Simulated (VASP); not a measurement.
# ZnS (R3m) in VASP: a series of runs

Runs on ZnS. Level: r2SCAN. Tasks: single point.

Everything below comes from runs of VASP 6.6.1. Logs are shortened: lines on timing, memory, paths and dates and some standing lists are left out, and cuts for length are marked.

### 1 The cell of the first run

The structure is trigonal, space group R3m (No. 160). Conventional cell: a = 3.807 Å, b = 3.807 Å, c = 28.062 Å, α = 90.00°, β = 90.00°, γ = 120.00°. Within 3.0 Å of Zn (site symmetry 3m) lie 4 S at 2.24 to 2.37 Å. Zn (site symmetry 3m) has 4 S at 2.23 to 2.37 Å within 3.0 Å. Within 3.0 Å of Zn (site symmetry 3m) lie 4 S at 2.24 to 2.37 Å. S (site symmetry 3m) has 4 Zn at 2.24 to 2.37 Å within 3.0 Å. S (site symmetry 3m) has 4 Zn at 2.24 to 2.37 Å within 3.0 Å. Within 3.0 Å of S (site symmetry 3m) lie 4 Zn at 2.23 to 2.37 Å.

### 2 Single point, r2SCAN (all S atoms moved -0.100 Å, as atom 4 along Cartesian [0 0 1])

Input file POSCAR:

```
ZnS
1.0
    1.9036300238      1.0990613067      9.3541347981
   -1.9036300238      1.0990613067      9.3541347981
    0.0000000000     -2.1981226134      9.3541347981
Zn S
3 3
Direct
    0.9999789175      0.9999789175      0.9999789175
    0.2222813884      0.2222813884      0.2222813884
    0.4445836769      0.4445836769      0.4445836769
    0.0796984801      0.0796984801      0.0796984801
    0.5242650269      0.5242650269      0.5242650269
    0.3018280508      0.3018280508      0.3018280508
```

Input file INCAR.step1:

```
PREC = Accurate ; ENCUT = 520
ISMEAR = 0 ; SIGMA = 0.05
LREAL = F ; LASPH = T
NELM = 100 ; NBANDS = 36
GGA = PE ; ALGO = Normal
EDIFF = 1E-4 ; LWAVE = T
LCHARG = F
```

Input file INCAR.step2:

```
PREC = Accurate ; ENCUT = 520
EDIFF = 1E-6 ; ISMEAR = 0
SIGMA = 0.05 ; LREAL = F
LASPH = T ; NELM = 100
ALGO = Normal ; ISIF = 2
LWAVE = F ; LCHARG = F
METAGGA = R2SCAN ; LMIXTAU = T
NBANDS = 36 ; ISTART = 1
```

Input file KPOINTS:

```
regular mesh
0
Gamma
  6 6 6
```

Potentials or basis: VASP PAW PBE potentials, release 64 (Zn, S).

Launch:

```bash
$ cat potpaw_PBE.64/Zn/POTCAR potpaw_PBE.64/S/POTCAR > POTCAR
$ cp INCAR.step1 INCAR
$ mpirun -np 1 vasp_std > vasp.out
$ cp INCAR.step2 INCAR
$ mpirun -np 1 vasp_std > vasp.out
```

OUTCAR:

```text
PREC = Accurate
   ENCUT = 520
   EDIFF = 1E-6
   ISMEAR = 0
   LREAL = F
   LASPH = T
   NELM = 100
   ISIF = 2
   METAGGA = R2SCAN
   ISTART = 1

 ion  position               nearest neighbor table
   1  1.000  1.000  1.000-   4 2.24   6 2.37   6 2.37   6 2.37
   2  0.222  0.222  0.222-   6 2.23   5 2.37   5 2.37   5 2.37
   3  0.445  0.445  0.445-   5 2.24   4 2.37   4 2.37   4 2.37
   4  0.080  0.080  0.080-   1 2.24   3 2.37   3 2.37   3 2.37
   5  0.524  0.524  0.524-   3 2.24   2 2.37   2 2.37   2 2.37
   6  0.302  0.302  0.302-   2 2.23   1 2.37   1 2.37   1 2.37

  LATTYP: Found a trigonal (rhomboedric) cell.
 ALAT       =     9.6089323468
 COS(alpha) =     0.9215044899

  Lattice vectors:

 A1 = (   1.9036300238,   1.0990613067,   9.3541347981)
 A2 = (  -1.9036300238,   1.0990613067,   9.3541347981)
 A3 = (   0.0000000000,  -2.1981226134,   9.3541347981)

Analysis of symmetry for initial positions (statically):
=====================================================================
 Subroutine PRICEL returns:
 Original cell was already a primitive cell.

 Routine SETGRP: Setting up the symmetry group for a
 trigonal (rhombohedral) supercell.

 Subroutine GETGRP returns: Found  6 space group operations
 (whereof  6 operations were pure point group operations)
 out of a pool of 12 trial point group operations.

The static configuration has the point symmetry C_3v.

Analysis of symmetry for dynamics (positions and initial velocities):
=====================================================================
 Subroutine PRICEL returns:
 Original cell was already a primitive cell.

 Routine SETGRP: Setting up the symmetry group for a
 trigonal (rhombohedral) supercell.

 Subroutine GETGRP returns: Found  6 space group operations
 (whereof  6 operations were pure point group operations)
 out of a pool of 12 trial point group operations.

The dynamic configuration has the point symmetry C_3v.

 Subroutine INISYM returns: Found  6 space group operations
 (whereof  6 operations are pure point group operations),
 and found     1 'primitive' translations

----------------------------------------------------------------------------------------

                                     Primitive cell

  volume of cell :     117.4247

  direct lattice vectors                    reciprocal lattice vectors
     1.903630024  1.099061307  9.354134798     0.262656080  0.151644559  0.035634865
    -1.903630024  1.099061307  9.354134798    -0.262656080  0.151644559  0.035634865
     0.000000000 -2.198122613  9.354134798     0.000000000 -0.303289117  0.035634865

  length of vectors
     9.608932347  9.608932347  9.608932347     0.305375395  0.305375395  0.305375395

  position of ions in fractional coordinates (direct lattice)
     0.999978918  0.999978918  0.999978918
     0.222281388  0.222281388  0.222281388
     0.444583677  0.444583677  0.444583677
     0.079698480  0.079698480  0.079698480
     0.524265027  0.524265027  0.524265027
     0.301828051  0.301828051  0.301828051

  ion indices of the primitive-cell ions
   primitive index   ion index
                 1           1
                 2           2
                 3           3
                 4           4
                 5           5
                 6           6

----------------------------------------------------------------------------------------

 KPOINTS: regular mesh

Automatic generation of k-mesh.
 Grid dimensions read from file:
 generate k-points for:    6    6    6

 Generating k-lattice:

  Cartesian coordinates                     Fractional coordinates (reciprocal lattice)
     0.043776013  0.025274093  0.005939144     0.166666667 -0.000000000 -0.000000000
    -0.043776013  0.025274093  0.005939144    -0.000000000  0.166666667 -0.000000000
     0.000000000 -0.050548186  0.005939144    -0.000000000 -0.000000000  0.166666667

  Length of vectors
     0.050895899  0.050895899  0.050895899

  Shift w.r.t. Gamma in fractional coordinates (k-lattice)
     0.000000000  0.000000000  0.000000000

[... 44 lines left out ...]

 number of electron      53.9999977 magnetization

 Free energy of the ion-electron system (eV)
  ---------------------------------------------------
  ext. energy  EPLUGINS =         0.00000000
  ---------------------------------------------------
  free energy    TOTEN  =       -56.48305427 eV

  energy without entropy =      -56.48305427  energy(sigma->0) =      -56.48305427

 E-fermi :   2.1741     XC(G=0): -10.3195

 val. band max:        1.9667719846   @ k =   0.0000   0.0000   0.0000
 cond. band min:       4.6801695106   @ k =   0.0000   0.0000   0.0000
 fundamental gap:      2.7133975260
 Fermi energy:         2.1741241237

 k-point     1 :       0.0000    0.0000    0.0000
  band No.  band energies     occupation
      1     -11.8395      2.00000
      2     -11.1311      2.00000
      3     -11.1228      2.00000
      4      -4.7275      2.00000
      5      -4.5857      2.00000
      6      -4.5842      2.00000
[... 28 lines left out ...]
     35       9.4380      0.00000
     36       9.8889      0.00000

 k-point     2 :       0.1667   -0.0000    0.0000
  band No.  band energies     occupation
      1     -11.6518      2.00000
      2     -11.0507      2.00000
      3     -10.9555      2.00000
      4      -4.6894      2.00000
      5      -4.6132      2.00000
      6      -4.5749      2.00000
[... 28 lines left out ...]
     35       9.5370      0.00000
     36      10.2305      0.00000

 k-point     3 :       0.3333    0.0000    0.0000
  band No.  band energies     occupation
      1     -11.2042      2.00000
      2     -10.8030      2.00000
      3     -10.6998      2.00000
      4      -4.6377      2.00000
      5      -4.6197      2.00000
      6      -4.5677      2.00000
[... 28 lines left out ...]
     35      10.3350      0.00000
     36      10.9648      0.00000
[... 742 lines left out ...]
 k-point    23 :       0.5000    0.5000    0.1667
  band No.  band energies     occupation
      1     -11.1075      2.00000
      2     -11.0091      2.00000
      3     -10.5902      2.00000
      4      -4.6737      2.00000
      5      -4.6282      2.00000
      6      -4.5442      2.00000
[... 28 lines left out ...]
     35      10.1100      0.00000
     36      10.4822      0.00000

 k-point    24 :      -0.3333    0.5000    0.1667
  band No.  band energies     occupation
      1     -10.8255      2.00000
      2     -10.8182      2.00000
      3     -10.5510      2.00000
      4      -4.6171      2.00000
      5      -4.5767      2.00000
      6      -4.5391      2.00000
[... 28 lines left out ...]
     35      10.0606      0.00000
     36      11.2420      0.00000

 [... further k-points ...]

------------------------ aborting loop because EDIFF is reached ----------------------------------------

  FORCE on cell =-STRESS in cart. coord.  units (eV):
  Direction    XX          YY          ZZ          XY          YZ          ZX
  --------------------------------------------------------------------------------------
  -------------------------------------------------------------------------------------
  Total       -0.9056548     -0.9056548      2.8139221      0.0000000      0.0000000      0.0000000
  in kB      -12.3570256    -12.3570256     38.3939958      0.0000000      0.0000000      0.0000000
  external PRESSURE =       4.5599816 kB  Pullay stress =       0.0000000 kB

 VOLUME and BASIS-vectors are now :
 -----------------------------------------------------------------------------
  energy-cutoff  :      520.00
  volume of cell :      117.42
      direct lattice vectors                 reciprocal lattice vectors
     1.903630024  1.099061307  9.354134798     0.262656080  0.151644559  0.035634865
    -1.903630024  1.099061307  9.354134798    -0.262656080  0.151644559  0.035634865
     0.000000000 -2.198122613  9.354134798     0.000000000 -0.303289117  0.035634865

 POSITION                                       TOTAL-FORCE (eV/Angst)
 -----------------------------------------------------------------------------------
      0.00000      0.00000     28.06181         0.000000     -0.000000     -0.744905
      0.00000      0.00000      6.23775         0.000000      0.000000     -0.758602
      0.00000      0.00000     12.47609         0.000000      0.000000     -0.758968
      0.00000      0.00000      2.23653         0.000000     -0.000000      0.748568
      0.00000      0.00000     14.71214         0.000000      0.000000      0.749587
      0.00000      0.00000      8.47002         0.000000      0.000000      0.764319
 -----------------------------------------------------------------------------------
    total drift:                                0.000000      0.000000     -0.078301

  FREE ENERGIE OF THE ION-ELECTRON SYSTEM (eV)
  ---------------------------------------------------
  free  energy   TOTEN  =       -56.4830542707 eV

  energy  without entropy=      -56.4830542707  energy(sigma->0) =      -56.48305427
```

Wall time 32 min (1 thread of Intel Xeon 6975P-C (Granite Rapids), shared host); peak memory 0.85 GiB.

Results:

| Quantity | Value |
| --- | --- |
| Free energy | -56.4831 eV |
| Pressure | 0.5 GPa |
| Largest force | 0.764 eV/Å |
| Band gap on the k mesh | 2.71 eV |

Forces in eV/Å, atoms in the order of the input:
```
Zn   0.000  0.000 -0.745
Zn   0.000  0.000 -0.759
Zn   0.000  0.000 -0.759
S    0.000  0.000  0.749
S    0.000  0.000  0.750
S    0.000  0.000  0.764
```

Levels at points of the mesh, in eV from the valence-band top:
```
           k point  band 25  band 26  band 27  band 28  band 29  band 30
(0.00, 0.00, 0.00)    -0.23     0.00     0.00     2.71     3.95     4.09
(0.50, 0.00, 0.00)    -1.99    -1.51    -0.77     3.63     4.30     4.47
(0.50, 0.50, 0.00)    -1.47    -1.22    -1.22     3.64     4.05     4.71
(0.50, 0.50, 0.50)    -0.28    -0.27    -0.27     3.81     3.83     3.96
```

Caveat: the cell differs from its parent crystal (all S atoms moved -0.100 Å, as atom 4 along Cartesian [0 0 1]); the stress differs along the axes, from -1 to 4 GPa; the PAW data sets were made with another functional, which shifts forces and pressure a little.

### 3 Single point, r2SCAN (all S atoms moved +0.075 Å, as atom 4 along Cartesian [0 0 1])

POSCAR: that of step 2 with these lines changed.

```diff
@@ -11,4 +11,4 @@
     0.4445836769      0.4445836769      0.4445836769
-    0.0796984801      0.0796984801      0.0796984801
-    0.5242650269      0.5242650269      0.5242650269
-    0.3018280508      0.3018280508      0.3018280508
+    0.0859345815      0.0859345815      0.0859345815
+    0.5305011283      0.5305011283      0.5305011283
+    0.3080641522      0.3080641522      0.3080641522
```

Input file INCAR.step1:

```
SYSTEM = ZnS
PREC = Accurate
ENCUT = 520
ISMEAR = 0
SIGMA = 0.05
LREAL = .FALSE.
LASPH = .TRUE.
NELM = 100
NBANDS = 36
GGA = PE
ALGO = Normal
EDIFF = 1E-4
LWAVE = .TRUE.
LCHARG = .FALSE.
```

Input file INCAR.step2:

```
SYSTEM = ZnS
PREC = Accurate
ENCUT = 520
EDIFF = 1E-6
ISMEAR = 0
SIGMA = 0.05
LREAL = .FALSE.
LASPH = .TRUE.
NELM = 100
ALGO = Normal
ISIF = 2
LWAVE = .FALSE.
LCHARG = .FALSE.
METAGGA = R2SCAN
LMIXTAU = .TRUE.
NBANDS = 36
ISTART = 1
```

Input file KPOINTS:

```
regular mesh
0
G
  6 6 6
  0 0 0
```

Potentials or basis: VASP PAW PBE potentials, release 64 (Zn, S).

Launch:

```bash
$ cat potpaw_PBE.64/Zn/POTCAR potpaw_PBE.64/S/POTCAR > POTCAR
$ cp INCAR.step1 INCAR
$ mpirun -np 1 vasp_std > vasp.out
$ cp INCAR.step2 INCAR
$ mpirun -np 1 vasp_std > vasp.out
```

It took 32 min on 1 thread of Intel Xeon 6975P-C (Granite Rapids), shared host; peak memory 0.84 GiB.

Results (log left out):

```yaml
Free_energy: -56.5425 eV
Pressure: 0.3 GPa
Largest_force: 0.371 eV/Å
Band_gap_on_the_k_mesh: 2.78 eV
```

Forces in eV/Å, atoms in the order of the input:
```
Zn   0.000  0.000  0.367
Zn   0.000  0.000  0.368
Zn   0.000  0.000  0.366
S    0.000  0.000 -0.367
S    0.000  0.000 -0.364
S    0.000  0.000 -0.371
```

Stress tensor (GPa, compression positive):
```
 1.16  0.00  0.00
 0.00  1.16  0.00
 0.00  0.00 -1.44
```

Levels at points of the mesh, in eV from the valence-band top:
| k point | band 24 | band 25 | band 26 | band 27 | band 28 | band 29 | band 30 | band 31 |
| --- | --- | --- | --- | --- | --- | --- | --- | --- |
| (0.00, 0.00, 0.00) | -0.68 | -0.04 | -0.04 | 0.00 | 2.78 | 3.74 | 3.90 | 6.80 |
| (0.50, 0.00, 0.00) | -2.05 | -2.04 | -1.23 | -1.05 | 3.77 | 4.28 | 4.47 | 5.28 |
| (0.50, 0.50, 0.00) | -1.79 | -1.41 | -1.40 | -1.21 | 3.81 | 3.96 | 4.72 | 5.40 |
| (0.50, 0.50, 0.50) | -0.27 | -0.27 | -0.26 | -0.26 | 3.56 | 3.80 | 3.97 | 6.73 |

Caveat: the cell differs from its parent crystal (all S atoms moved +0.075 Å, as atom 4 along Cartesian [0 0 1]); the PAW data sets were made with another functional, which shifts forces and pressure a little. A k mesh can miss the band edges.

### 4 Single point, r2SCAN (all S atoms moved +0.025 Å, as atom 4 along Cartesian [0 0 1])

POSCAR: that of step 3 with these lines changed.

```diff
@@ -11,4 +11,4 @@
     0.4445836769      0.4445836769      0.4445836769
-    0.0859345815      0.0859345815      0.0859345815
-    0.5305011283      0.5305011283      0.5305011283
-    0.3080641522      0.3080641522      0.3080641522
+    0.0841528382      0.0841528382      0.0841528382
+    0.5287193850      0.5287193850      0.5287193850
+    0.3062824089      0.3062824089      0.3062824089
```

Input file INCAR.step1:

```
ALGO = Normal ; EDIFF = 1E-4
ENCUT = 520 ; GGA = PE
ISMEAR = 0 ; LASPH = T
LCHARG = F ; LREAL = F
LWAVE = T ; NBANDS = 36
NELM = 80 ; PREC = Accurate
SIGMA = 0.05
```

Input file INCAR.step2:

```
ALGO = Normal ; EDIFF = 1E-7
ENCUT = 520 ; ISIF = 2
ISMEAR = 0 ; ISTART = 1
LASPH = T ; LCHARG = T
LELF = T ; LMIXTAU = T
LREAL = F ; LVHAR = T
LWAVE = F ; METAGGA = R2SCAN
NBANDS = 36 ; NELM = 80
PREC = Accurate ; SIGMA = 0.05
```

Input file KPOINTS:

```
k-points
0
Gamma
  6 6 6
```

Launch:

```bash
$ cat potpaw_PBE.64/Zn/POTCAR potpaw_PBE.64/S/POTCAR > POTCAR
$ cp INCAR.step1 INCAR
$ mpirun -np 1 vasp_std > vasp.out
$ cp INCAR.step2 INCAR
$ mpirun -np 1 vasp_std > vasp.out
```

It took 29 min on 1 thread of Intel Xeon 6975P-C (Granite Rapids), shared host; peak memory 0.85 GiB.

Results (log left out):

```yaml
Free_energy: -56.5812 eV
Pressure: 0.1 GPa
Largest_force: 0.136 eV/Å
Band_gap_on_the_k_mesh: 2.78 eV
```

Forces in eV/Å, atoms in the order of the input:
```
Zn   0.000  0.000  0.135
Zn   0.000  0.000  0.136
Zn   0.000  0.000  0.134
S    0.000  0.000 -0.136
S    0.000  0.000 -0.134
S    0.000  0.000 -0.136
```

Stress tensor (GPa, compression positive):
```
 0.43  0.00  0.00
 0.00  0.43  0.00
 0.00  0.00 -0.54
```

Levels at points of the mesh, in eV from the valence-band top:
| k point | band 23 | band 24 | band 25 | band 26 | band 27 | band 28 | band 29 | band 30 | band 31 | band 32 |
| --- | --- | --- | --- | --- | --- | --- | --- | --- | --- | --- |
| (0.00, 0.00, 0.00) | -0.68 | -0.68 | -0.02 | 0.00 | 0.00 | 2.78 | 3.82 | 3.98 | 6.82 | 6.82 |
| (0.50, 0.00, 0.00) | -2.17 | -2.00 | -1.99 | -1.29 | -0.94 | 3.76 | 4.31 | 4.50 | 5.32 | 5.69 |
| (0.50, 0.50, 0.00) | -2.31 | -1.86 | -1.33 | -1.32 | -1.27 | 3.79 | 4.01 | 4.75 | 5.39 | 6.22 |
| (0.50, 0.50, 0.50) | -0.89 | -0.25 | -0.25 | -0.24 | -0.24 | 3.65 | 3.84 | 4.00 | 6.76 | 6.84 |

Caveat: the cell differs from its parent crystal (all S atoms moved +0.025 Å, as atom 4 along Cartesian [0 0 1]); the PAW data sets were made with another functional, which shifts forces and pressure a little.

### 5 Single point, r2SCAN (all S atoms moved +0.100 Å, as atom 4 along Cartesian [0 0 1])

POSCAR: that of step 4 with these lines changed.

```diff
@@ -11,4 +11,4 @@
     0.4445836769      0.4445836769      0.4445836769
-    0.0841528382      0.0841528382      0.0841528382
-    0.5287193850      0.5287193850      0.5287193850
-    0.3062824089      0.3062824089      0.3062824089
+    0.0868254531      0.0868254531      0.0868254531
+    0.5313919999      0.5313919999      0.5313919999
+    0.3089550238      0.3089550238      0.3089550238
```

Input file INCAR.step1:

```
PREC = Accurate
ENCUT = 520
ISMEAR = 0
SIGMA = 0.05
LREAL = False
LASPH = True
NELM = 100
NBANDS = 36
GGA = PE
ALGO = Normal
EDIFF = 1E-4
LWAVE = True
LCHARG = False
```

Input file INCAR.step2:

```
PREC = Accurate
ENCUT = 520
EDIFF = 1E-6
ISMEAR = 0
SIGMA = 0.05
LREAL = False
LASPH = True
NELM = 100
ALGO = Normal
ISIF = 2
LWAVE = False
LCHARG = False
METAGGA = R2SCAN
LMIXTAU = True
NBANDS = 36
ISTART = 1
```

Input file KPOINTS:

```
Automatic mesh
0
Gamma
  6 6 6
```

Launch:

```bash
$ cat potpaw_PBE.64/Zn/POTCAR potpaw_PBE.64/S/POTCAR > POTCAR
$ cp INCAR.step1 INCAR
$ mpirun -np 1 vasp_std > vasp.out
$ cp INCAR.step2 INCAR
$ mpirun -np 1 vasp_std > vasp.out
```

Wall time 30 min (1 thread of Intel Xeon 6975P-C (Granite Rapids), shared host); peak memory 0.85 GiB.

It converged, with:

- Free energy: -56.5112 eV
- Pressure: 0.4 GPa
- Largest force: 0.467 eV/Å
- Band gap on the k mesh: 2.77 eV

Forces on the atoms (eV/Å):
```
Zn   0.000  0.000  0.462
Zn   0.000  0.000  0.462
Zn   0.000  0.000  0.462
S    0.000  0.000 -0.461
S    0.000  0.000 -0.457
S    0.000  0.000 -0.467
```

Stress tensor (GPa, compression positive):
```
 1.53  0.00  0.00
 0.00  1.53  0.00
 0.00  0.00 -1.76
```

Levels at points of the mesh, in eV from the valence-band top:
| k point | band 25 | band 26 | band 27 | band 28 | band 29 | band 30 |
| --- | --- | --- | --- | --- | --- | --- |
| (0.00, 0.00, 0.00) | -0.06 | -0.06 | 0.00 | 2.77 | 3.69 | 3.86 |
| (0.50, 0.00, 0.00) | -2.06 | -1.20 | -1.10 | 3.76 | 4.25 | 4.45 |
| (0.50, 0.50, 0.00) | -1.46 | -1.45 | -1.19 | 3.81 | 3.92 | 4.71 |
| (0.50, 0.50, 0.50) | -0.29 | -0.27 | -0.27 | 3.51 | 3.78 | 3.95 |

Caveat: the cell differs from its parent crystal (all S atoms moved +0.100 Å, as atom 4 along Cartesian [0 0 1]); the PAW data sets were made with another functional, which shifts forces and pressure a little.

### 6 Summary

| cell | gap on the mesh (eV) | pressure (GPa) | largest force (eV/Å) |
| --- | --- | --- | --- |
| as given, atomic positions A | 2.71 | 0.5 | 0.76 |
| as given, atomic positions B | 2.78 | 0.3 | 0.37 |
| as given, atomic positions C | 2.78 | 0.1 | 0.14 |
| as given, atomic positions D | 2.77 | 0.4 | 0.47 |

Alike in all rows: task single point; level r2SCAN; potentials or basis VASP PAW PBE potentials, release 64 (Zn, S); no spin polarisation; k mesh 6 × 6 × 6; cutoff (eV) 520; smearing gaussian 0.05 eV.

Caveats: the PAW data sets were made with another functional, which shifts forces and pressure a little; the stress differs along the axes, from -1 to 4 GPa (at least some runs).

Total energies depend on the potentials used, so only differences within one code and one set of settings carry meaning.
